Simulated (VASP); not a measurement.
# ZnSiP2 (I-42d) in VASP: notebook

ZnSiP2 is run at these levels: PBE, r2SCAN; tasks: single point.

Program: VASP 6.6.1. These are calculated values, not measurements. Logs are shortened: lines on timing, memory, paths and dates and some standing lists are left out, and cuts for length are marked.

## Step 1: The cell of the first run

It takes space group I-42d (No. 122, tetragonal). The conventional cell has a = 5.418 Å, b = 5.418 Å, c = 10.538 Å, α = 90.00°, β = 90.00°, γ = 90.00°. Zn (site symmetry -4) has 4 P at 2.38 Å within 3.1 Å. Within 3.0 Å of P (site symmetry 2) lie 2 Si at 2.27 Å and 2 Zn at 2.38 Å. Within 3.0 Å of Si (site symmetry -4) lie 4 P at 2.27 Å.

## Step 2: Single point, PBE

INCAR

```
PREC     = Accurate       # precision mode
ENCUT    = 500            # plane-wave cutoff, eV
EDIFF    = 1E-6           # SCF threshold, eV
ISMEAR   = -1             # smearing method
SIGMA    = 0.05           # smearing width, eV
LREAL    = F              # projectors in reciprocal space
LASPH    = T              # aspherical terms in the spheres
NELM     = 120            # most SCF steps
ALGO     = Normal         # electronic algorithm
ISIF     = 2              # what is computed and relaxed
LWAVE    = F              # write WAVECAR
LCHARG   = F              # write CHGCAR
GGA      = PE             # functional
NBANDS   = 36             # bands
GGA_COMPAT= F
```

KPOINTS

```
regular mesh
0
Gamma
  7 7 7
```

POSCAR

```
ZnSiP2
1.0
   -2.7089155529      2.7089155529      5.2688113371
    2.7089155529     -2.7089155529      5.2688113371
    2.7089155529      2.7089155529     -5.2688113371
Zn P Si
2 4 2
Direct
    0.7500000000      0.2500000000      0.5000000000
    0.0000000000      0.0000000000      0.0000000000
    0.1422489026      0.6250000000      0.0172489026
    0.6077510974      0.1250000000      0.9827510974
    0.8750000000      0.8577510974      0.4827510974
    0.3750000000      0.3922489026      0.5172489026
    0.2500000000      0.7500000000      0.5000000000
    0.5000000000      0.5000000000      0.0000000000
```

Potentials or basis: VASP PAW PBE potentials, release 64 (Zn, P, Si).

The run is started by

```bash
$ cat potpaw_PBE.64/Zn/POTCAR potpaw_PBE.64/P/POTCAR potpaw_PBE.64/Si/POTCAR > POTCAR
$ mpirun -np 1 vasp_std > vasp.out
```

OUTCAR:

```text
PREC = Accurate
   ENCUT = 500
   EDIFF = 1E-6
   ISMEAR = -1
   LREAL = F
   LASPH = T
   NELM = 120
   ISIF = 2
   GGA = PE

 ion  position               nearest neighbor table
   1  0.750  0.250  0.500-   3 2.38   6 2.38   5 2.38   4 2.38
   2  0.000  0.000  0.000-   6 2.38   3 2.38   4 2.38   5 2.38
   3  0.142  0.625  0.017-   7 2.27   8 2.27   2 2.38   1 2.38
   4  0.608  0.125  0.983-   8 2.27   7 2.27   1 2.38   2 2.38
   5  0.875  0.858  0.483-   7 2.27   8 2.27   2 2.38   1 2.38
   6  0.375  0.392  0.517-   7 2.27   8 2.27   1 2.38   2 2.38
   7  0.250  0.750  0.500-   5 2.27   4 2.27   3 2.27   6 2.27
   8  0.500  0.500  0.000-   4 2.27   3 2.27   5 2.27   6 2.27

  LATTYP: Found a body centered tetragonal cell.
 ALAT       =     5.4178311058
 C/A-ratio  =     1.9449891420

  Lattice vectors:

 A1 = (  -2.7089155529,   2.7089155529,   5.2688113371)
 A2 = (   2.7089155529,  -2.7089155529,   5.2688113371)
 A3 = (   2.7089155529,   2.7089155529,  -5.2688113371)

Analysis of symmetry for initial positions (statically):
=====================================================================
 Subroutine PRICEL returns:
 Original cell was already a primitive cell.

 Routine SETGRP: Setting up the symmetry group for a
 body centered tetragonal supercell.

 Subroutine GETGRP returns: Found  8 space group operations
 (whereof  4 operations were pure point group operations)
 out of a pool of 16 trial point group operations.

The static configuration has the point symmetry S_4 .
 The point group associated with its full space group is D_2d.

Analysis of symmetry for dynamics (positions and initial velocities):
=====================================================================
 Subroutine PRICEL returns:
 Original cell was already a primitive cell.

 Routine SETGRP: Setting up the symmetry group for a
 body centered tetragonal supercell.

 Subroutine GETGRP returns: Found  8 space group operations
 (whereof  4 operations were pure point group operations)
 out of a pool of 16 trial point group operations.

The dynamic configuration has the point symmetry S_4 .
 The point group associated with its full space group is D_2d.

 Subroutine INISYM returns: Found  8 space group operations
 (whereof  4 operations are pure point group operations),
 and found     1 'primitive' translations

----------------------------------------------------------------------------------------

                                     Primitive cell

  volume of cell :     154.6549

  direct lattice vectors                    reciprocal lattice vectors
    -2.708915553  2.708915553  5.268811337     0.000000000  0.184575706  0.094898065
     2.708915553 -2.708915553  5.268811337     0.184575706  0.000000000  0.094898065
     2.708915553  2.708915553 -5.268811337     0.184575706  0.184575706  0.000000000

  length of vectors
     6.514354907  6.514354907  6.514354907     0.207542366  0.207542366  0.261029466

  position of ions in fractional coordinates (direct lattice)
     0.750000000  0.250000000  0.500000000
     0.000000000  0.000000000  0.000000000
     0.142248903  0.625000000  0.017248903
     0.607751097  0.125000000  0.982751097
     0.875000000  0.857751097  0.482751097
     0.375000000  0.392248903  0.517248903
     0.250000000  0.750000000  0.500000000
     0.500000000  0.500000000  0.000000000

  ion indices of the primitive-cell ions
   primitive index   ion index
                 1           1
                 2           2
                 3           3
                 4           4
                 5           5
                 6           6
                 7           7
                 8           8

----------------------------------------------------------------------------------------

 KPOINTS: regular mesh

Automatic generation of k-mesh.
 Grid dimensions read from file:
 generate k-points for:    7    7    7

 Generating k-lattice:

  Cartesian coordinates                     Fractional coordinates (reciprocal lattice)
     0.000000000  0.026367958  0.013556866     0.142857143  0.000000000  0.000000000
     0.026367958  0.000000000  0.013556866     0.000000000  0.142857143  0.000000000
     0.026367958  0.026367958  0.000000000     0.000000000  0.000000000  0.142857143

  Length of vectors
     0.029648909  0.029648909  0.037289924

  Shift w.r.t. Gamma in fractional coordinates (k-lattice)
     0.000000000  0.000000000  0.000000000

 Subroutine IBZKPT returns following result:
 ===========================================

 Found     40 irreducible k-points:

 Following reciprocal coordinates:
            Coordinates               Weight
  0.000000  0.000000  0.000000      1.000000
  0.142857  0.000000  0.000000      8.000000
  0.285714 -0.000000  0.000000      8.000000
  0.428571 -0.000000  0.000000      8.000000
  0.142857  0.142857  0.000000      8.000000
  0.285714  0.142857  0.000000     16.000000
[... 16 lines left out ...]
 -0.142857  0.285714  0.142857      8.000000
 -0.428571  0.428571  0.142857      8.000000
 [... further k-points ...]
   k-points           NKPTS =     40   k-points in BZ     NKDIM =     40   number of bands    NBANDS=     36
   number of dos      NEDOS =    301   number of ions     NIONS =      8
   total plane-waves  NPLWV = 110592
   dimension x,y,z NGX =    48 NGY =   48 NGZ =   48
   dimension x,y,z NGXF=    96 NGYF=   96 NGZF=   96
   ions per type =               2   4   2
   NGX,Y,Z   is equivalent  to a cutoff of  12.25, 12.25, 12.25 a.u.
   NGXF,Y,Z  is equivalent  to a cutoff of  24.50, 24.50, 24.50 a.u.
 SYSTEM =  unknown system
   PREC   = accura    normal or accurate (medium, high low for compatibility)
   ISTART =      0    job   : 0-new  1-cont  2-samecut
   ICHARG =      2    charge: 1-file 2-atom 10-const
   ISPIN  =      1    spin polarized calculation?
   LNONCOLLINEAR =      F non collinear calculations
   LSORBIT =      F    spin-orbit coupling
   LASPH  =      T    aspherical Exc in radial PAW
   ENCUT  =  500.0 eV  36.75 Ry    6.06 a.u.  11.88 11.88 11.88*2*pi/ulx,y,z
   NELM   =    120;   NELMIN=  2; NELMDL= -5     # of ELM steps
   EDIFF  = 0.1E-05   stopping-criterion for ELM
   LREAL  =      F    real-space projection
   EDIFFG = 0.1E-04   stopping-criterion for IOM
   NSW    =      0    number of steps for IOM
   IBRION =     -1    ionic relax: 0-MD 1-quasi-New 2-CG
   NFREE  =      0    steps in history (QN), initial steepest desc. (CG)
   ISIF   =      2    stress and relaxation
   ISYM   =      2    0-nonsym 1-usesym 2-fastsym
   POTIM  = 0.5000    time-step for ionic-motion
   TEBEG  =    0.0;   TEEND  =   0.0 temperature during run
   PSTRESS=    0.0 pullay stress
   NELECT =      52.0000    total number of electrons
   NUPDOWN=      -1.0000    fix difference up-down
   EMIN   =  10.00;   EMAX   =-10.00  energy-range for DOS
   EFERMI =   0.00;   METHOD = LEGACY
   ISMEAR =    -1;   SIGMA  =   0.05  broadening in eV -4-tet -1-fermi 0-gaus
   EFERMI_NEDOS =   21; number of points for ismear=-14 and -15
   IALGO  =     38    algorithm
   IMIX   =      4    mixing-type and parameters
     AMIX     =   0.40;   BMIX     =  1.00
     AMIX_MAG =   1.60;   BMIX_MAG =  1.00
  volume/ion in A,a.u.               =      19.33       130.46
  Fermi-wavevector in a.u.,A,eV,Ry     =   1.138382  2.151230 17.631980  1.295914
  Thomas-Fermi vector in A             =   2.275087
   LORBIT       =      0    0 simple, 1 ext, 2 COOP (PROOUT), +10 PAW based schemes
   GGA     = PE    functional components
   LHFCALC =     F    Hartree Fock is set to
   AEXX    =    0.0000 exact exchange contribution
   IVDW    =     0    specifies the selected vdW correction
   LEPSILON=     F    determine dielectric tensor
   LRPA    =     F    only Hartree local field effects (RPA)
 non-spin polarized calculation
  energy-cutoff  :      500.00
  volume of cell :      154.65
 maximum number of plane-waves:      3942
   NGX = 23   NGY = 23   NGZ = 23

 number of electron      51.9999998 magnetization

 Free energy of the ion-electron system (eV)
  ---------------------------------------------------
  ext. energy  EPLUGINS =         0.00000000
  ---------------------------------------------------
  free energy    TOTEN  =       -37.20504605 eV

  energy without entropy =      -37.20504602  energy(sigma->0) =      -37.20504603

 E-fermi :   5.0884     XC(G=0):  -9.7062

 val. band max:        4.4201416060   @ k =   0.0000   0.0000   0.0000
 cond. band min:       5.7778681755   @ k =   0.0000   0.0000   0.0000
 fundamental gap:      1.3577265695
 Fermi energy:         5.0883839672

 k-point     1 :       0.0000    0.0000    0.0000
  band No.  band energies     occupation
      1      -8.4733      2.00000
      2      -5.6134      2.00000
      3      -5.6092      2.00000
      4      -5.6092      2.00000
      5      -4.0838      2.00000
      6      -2.3076      2.00000
[... 28 lines left out ...]
     35       9.5549      0.00000
     36       9.9288      0.00000

 k-point     2 :       0.1429    0.0000    0.0000
  band No.  band energies     occupation
      1      -8.3831      2.00000
      2      -5.8370      2.00000
      3      -5.6836      2.00000
      4      -5.6429      2.00000
      5      -3.8724      2.00000
      6      -2.3541      2.00000
[... 28 lines left out ...]
     35       9.5164      0.00000
     36      10.1215      0.00000

 k-point     3 :       0.2857   -0.0000    0.0000
  band No.  band energies     occupation
      1      -8.1275      2.00000
      2      -6.3228      2.00000
      3      -5.8193      2.00000
      4      -5.7307      2.00000
      5      -3.4958      2.00000
      6      -2.5215      2.00000
[... 28 lines left out ...]
     35       9.4602      0.00000
     36      10.2929      0.00000
[... 742 lines left out ...]
 k-point    23 :      -0.1429    0.2857    0.1429
  band No.  band energies     occupation
      1      -7.8862      2.00000
      2      -6.6087      2.00000
      3      -6.1169      2.00000
      4      -5.6245      2.00000
      5      -3.2989      2.00000
      6      -2.5960      2.00000
[... 28 lines left out ...]
     35      10.2143      0.00000
     36      10.4534      0.00000

 k-point    24 :      -0.4286    0.4286    0.1429
  band No.  band energies     occupation
      1      -7.3762      2.00000
      2      -6.9775      2.00000
      3      -6.2047      2.00000
      4      -5.9424      2.00000
      5      -2.8871      2.00000
      6      -2.7061      2.00000
[... 28 lines left out ...]
     35       9.5331      0.00000
     36       9.8690      0.00000

 [... further k-points ...]

------------------------ aborting loop because EDIFF is reached ----------------------------------------

  FORCE on cell =-STRESS in cart. coord.  units (eV):
  Direction    XX          YY          ZZ          XY          YZ          ZX
  --------------------------------------------------------------------------------------
  -------------------------------------------------------------------------------------
  Total        0.0395156      0.0395156      0.0361768      0.0000000      0.0000000      0.0000000
  in kB        0.4093695      0.4093695      0.3747802      0.0000000      0.0000000      0.0000000
  external PRESSURE =       0.3978398 kB  Pullay stress =       0.0000000 kB

 VOLUME and BASIS-vectors are now :
 -----------------------------------------------------------------------------
  energy-cutoff  :      500.00
  volume of cell :      154.65
      direct lattice vectors                 reciprocal lattice vectors
    -2.708915553  2.708915553  5.268811337     0.000000000  0.184575706  0.094898065
     2.708915553 -2.708915553  5.268811337     0.184575706  0.000000000  0.094898065
     2.708915553  2.708915553 -5.268811337     0.184575706  0.184575706  0.000000000

 POSITION                                       TOTAL-FORCE (eV/Angst)
 -----------------------------------------------------------------------------------
      0.00000      2.70892      2.63441        -0.000000      0.000000      0.000000
      0.00000      0.00000      0.00000        -0.000000      0.000000      0.000000
      1.35446     -1.26101      3.95161        -0.000000      0.032343     -0.000000
      1.35446      3.96992     -1.31720        -0.000000     -0.032343      0.000000
      1.26101      1.35446      6.58601        -0.032343      0.000000      0.000000
      1.44791      1.35446      1.31720         0.032343      0.000000     -0.000000
      2.70892      0.00000      2.63441        -0.000000      0.000000     -0.000000
      0.00000      0.00000      5.26881        -0.000000      0.000000     -0.000000
 -----------------------------------------------------------------------------------
    total drift:                                0.000001      0.000001     -0.000002

  FREE ENERGIE OF THE ION-ELECTRON SYSTEM (eV)
  ---------------------------------------------------
  free  energy   TOTEN  =       -37.2050460457 eV

  energy  without entropy=      -37.2050460184  energy(sigma->0) =      -37.20504603
```

It took 2.2 min on 1 thread of Intel Xeon 6975P-C (Granite Rapids), shared host; peak memory 0.42 GiB.

What came out:

```yaml
Free_energy: -37.2050 eV
Pressure: 0.0 GPa
Largest_force: 0.032 eV/Å
Band_gap_on_the_k_mesh: 1.36 eV
```

Forces on the atoms (eV/Å):
```
Zn   0.000  0.000  0.000
Zn   0.000  0.000  0.000
P    0.000  0.032  0.000
P    0.000 -0.032  0.000
P   -0.032  0.000  0.000
P    0.032  0.000  0.000
Si   0.000  0.000  0.000
Si   0.000  0.000  0.000
```

Levels at points of the mesh, in eV from the valence-band top:
```tsv
k point	band 23	band 24	band 25	band 26	band 27	band 28	band 29	band 30
(0.00, 0.00, 0.00)	-2.28	-0.13	-0.13	0.00	1.36	1.91	2.43	3.29
```

Caveat: an odd mesh through Γ misses points on the zone boundary, where band edges can lie.

## Step 3: Single point, PBE

INCAR

```
SYSTEM = ZnSiP2
PREC = Accurate
ENCUT = 500
EDIFF = 1E-6
ISMEAR = -1
SIGMA = 0.05
LREAL = .False.
LASPH = .True.
NELM = 120
ALGO = Normal
ISIF = 2
LWAVE = .False.
LCHARG = .True.
GGA = PE
LELF = .True.
LVHAR = .True.
NBANDS = 36
GGA_COMPAT = .False.
```

KPOINTS

```
Automatic mesh
0
Gamma
  7 7 7
  0 0 0
```

POSCAR

```
ZnSiP2
1.0
   -2.7088812728      2.7088812728      5.2689778572
    2.7088812728     -2.7088812728      5.2689778572
    2.7088812728      2.7088812728     -5.2689778572
Zn P Si
2 4 2
Direct
    0.7500000000      0.2500000000      0.5000000000
    0.0000000000      0.0000000000      0.0000000000
    0.1422124346      0.6250000000      0.0172124346
    0.6077875654      0.1250000000      0.9827875654
    0.8750000000      0.8577875654      0.4827875654
    0.3750000000      0.3922124346      0.5172124346
    0.2500000000      0.7500000000      0.5000000000
    0.5000000000      0.5000000000      0.0000000000
```

Potentials or basis: VASP PAW PBE potentials, release 64 (Zn, P, Si).

The run is started by

```bash
$ cat potpaw_PBE.64/Zn/POTCAR potpaw_PBE.64/P/POTCAR potpaw_PBE.64/Si/POTCAR > POTCAR
$ mpirun -np 1 vasp_std > vasp.out
```

It took 2.3 min on 1 thread of Intel Xeon 6975P-C (Granite Rapids), shared host; peak memory 0.42 GiB.

The run converged. Its results:

```yaml
Free_energy: -37.2050 eV
Pressure: 0.0 GPa
Largest_force: 0.035 eV/Å
Band_gap_on_the_k_mesh: 1.36 eV
```

Forces in eV/Å, atoms in the order of the input:
```
Zn   0.000  0.000  0.000
Zn   0.000  0.000  0.000
P    0.000  0.035  0.000
P    0.000 -0.035  0.000
P   -0.035  0.000  0.000
P    0.035  0.000  0.000
Si   0.000  0.000  0.000
Si   0.000  0.000  0.000
```

Levels at points of the mesh, in eV from the valence-band top:
```tsv
k point	band 23	band 24	band 25	band 26	band 27	band 28	band 29	band 30
(0.00, 0.00, 0.00)	-2.28	-0.13	-0.13	0.00	1.36	1.91	2.43	3.29
```

Caveat: an odd mesh through Γ misses points on the zone boundary, where band edges can lie.

## Step 4: Single point, PBE

INCAR

```
SYSTEM = ZnSiP2
ALGO = Normal ; EDIFF = 1E-6
ENCUT = 500 ; GGA = PE
GGA_COMPAT = .False. ; ISIF = 2
ISMEAR = -1 ; LASPH = .True.
LCHARG = .False. ; LREAL = .False.
LWAVE = .False. ; NBANDS = 36
NELM = 120 ; PREC = Accurate
SIGMA = 0.05
```

KPOINTS

```
k-points
0
Gamma
  7 7 7
  0 0 0
```

POSCAR

```
ZnSiP2
1.0
   -2.7108252603      2.7108252603      5.2711793297
    2.7108252603     -2.7108252603      5.2711793297
    2.7108252603      2.7108252603     -5.2711793297
Zn P Si
2 4 2
Direct
    0.7500000000      0.2500000000      0.5000000000
    0.0000000000      0.0000000000      0.0000000000
    0.1425276515      0.6250000000      0.0175276515
    0.6074723485      0.1250000000      0.9824723485
    0.8750000000      0.8574723485      0.4824723485
    0.3750000000      0.3925276515      0.5175276515
    0.2500000000      0.7500000000      0.5000000000
    0.5000000000      0.5000000000      0.0000000000
```

The run is started by

```bash
$ cat potpaw_PBE.64/Zn/POTCAR potpaw_PBE.64/P/POTCAR potpaw_PBE.64/Si/POTCAR > POTCAR
$ mpirun -np 1 vasp_std > vasp.out
```

Run time: 2.3 min. Hardware: 1 thread of Intel Xeon 6975P-C (Granite Rapids), shared host; peak memory 0.41 GiB.

Results (log left out):

```
Free energy            : -37.2052 eV
Pressure               : -0.1 GPa
Largest force          : 0.019 eV/Å
Band gap on the k mesh : 1.36 eV
```

Forces in eV/Å, atoms in the order of the input:
```
Zn   0.000  0.000  0.000
Zn   0.000  0.000  0.000
P    0.000  0.019  0.000
P    0.000 -0.019  0.000
P   -0.019  0.000  0.000
P    0.019  0.000  0.000
Si   0.000  0.000  0.000
Si   0.000  0.000  0.000
```

Levels at points of the mesh, in eV from the valence-band top:
```
           k point  band 23  band 24  band 25  band 26  band 27  band 28  band 29  band 30
(0.00, 0.00, 0.00)    -2.27    -0.13    -0.13     0.00     1.36     1.91     2.42     3.29
```

Caveat: an odd mesh through Γ misses points on the zone boundary, where band edges can lie.

(Continued in part 2 of 2.)
